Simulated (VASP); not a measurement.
ZrNbGe2:

```
Zr Nb Ge
1.0
     1.84946    1.06778    6.71537
    -1.84946    1.06778    6.71537
     0.00000   -2.13557    6.71537
Zr Nb Ge
1 1 2
Direct
  0.00000 0.00000 0.00000
  0.50000 0.50000 0.50000
  0.26396 0.26396 0.26396
  0.73604 0.73604 0.73604
```

The cell was generated, and may not be a known phase.

```yaml
Program: VASP 6.6.1
Task: relaxation of cell and atoms
Functional: PBE
Potentials_or_basis: VASP PAW PBE potentials, release 64 (Zr_sv, Nb_sv, Ge_d)
Cutoff: 600 eV
k_mesh: 6 × 6 × 6
Occupations: gaussian, width 0.1 eV
Spin: no spin polarisation
```

At the start: pressure 1.1 GPa; volume 19.89 Å³/atom.

Task: Where does the relaxation end?

Result: Over 8 steps the energy falls by 411.4 meV/atom and the volume is 19.30 Å³/atom (-3.0 %); space group R-3m (No. 166, to 0.1 Å) before and after.

Step by step:
```
step  energy change (eV)  largest force (eV/Å)  pressure (GPa)  volume (Å³)
   1              0.0000                4.3427            1.11        79.57
   2             -1.3462                1.6593           -5.02        81.02
   3             -1.5472                0.0550           -6.43        81.86
   4             -1.4195                0.8588           11.29        71.65
   5             -1.6396                0.2345           -0.58        77.63
   6             -1.6397                0.2416           -0.45        77.55
   7             -1.6449                0.0716           -0.18        77.33
   8             -1.6454                0.0201           -0.01        77.22
```

Final structure:
```
CELL_PARAMETERS angstrom
1.90655 1.10075 6.13232
-1.90655 1.10075 6.13232
0.00000 -2.20149 6.13232
ATOMIC_POSITIONS crystal
Zr 0.00000 0.00000 0.00000
Nb 0.50000 0.50000 0.50000
Ge 0.24625 0.24625 0.24625
Ge 0.75375 0.75375 0.75375
```

Caveat: an odd number of electrons without spin polarisation forces a metal; a magnetic or distorted state may lie lower.

The PBE cell relaxation behind this (4 atoms in its input) took 18 min of wall time on one MPI rank of Intel Xeon 6975P-C (Granite Rapids). Launch command: `mpirun -np 1 vasp_std > vasp.out`. The host was shared, so the time is rough.
